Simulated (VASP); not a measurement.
Input of a VASP 6.6.1 run:

File INCAR:

```
PREC = Accurate
ENCUT = 520
EDIFF = 1E-7
ISMEAR = -1
SIGMA = 0.1
LREAL = F
LASPH = T
NELM = 100
ALGO = Normal
ISIF = 2
LWAVE = F
LCHARG = F
GGA = PS
NBANDS = 30
```

Contents of KPOINTS:

```
Automatic mesh
0
Gamma
  1 1 10
```

Contents of POSCAR:

```
Ta
1.0
   22.7090928586      0.0000000000      0.0000000000
    0.0000000000     22.7090928586      0.0000000000
    0.0000000000      0.0000000000      2.3813862700
Ta
4
Direct
    0.3186298572      0.8186298572      0.0000000000
    0.6813701428      0.1813701428      0.0000000000
    0.1813701428      0.3186298572      0.0000000000
    0.8186298572      0.6813701428      0.0000000000
```

Potentials or basis: VASP PAW PBE potentials, release 64 (Ta_pv).

Launch:

```sh
$ cat potpaw_PBE.64/Ta_pv/POTCAR > POTCAR
$ mpirun -np 1 vasp_std > vasp.out
```

(1) Predict the band gap on the k mesh.

Results:

(1) zero (bands 22 and 23 overlap by 2.45 eV).

Caveat: spin-orbit coupling is left out, which moves the levels of the heavy elements.

Timing: the PBEsol single point behind this (4 atoms in its input) needed 11 min of wall time on one MPI rank of Intel Xeon Platinum 8488C (Sapphire Rapids). The host was shared with other jobs, which can slow a run.
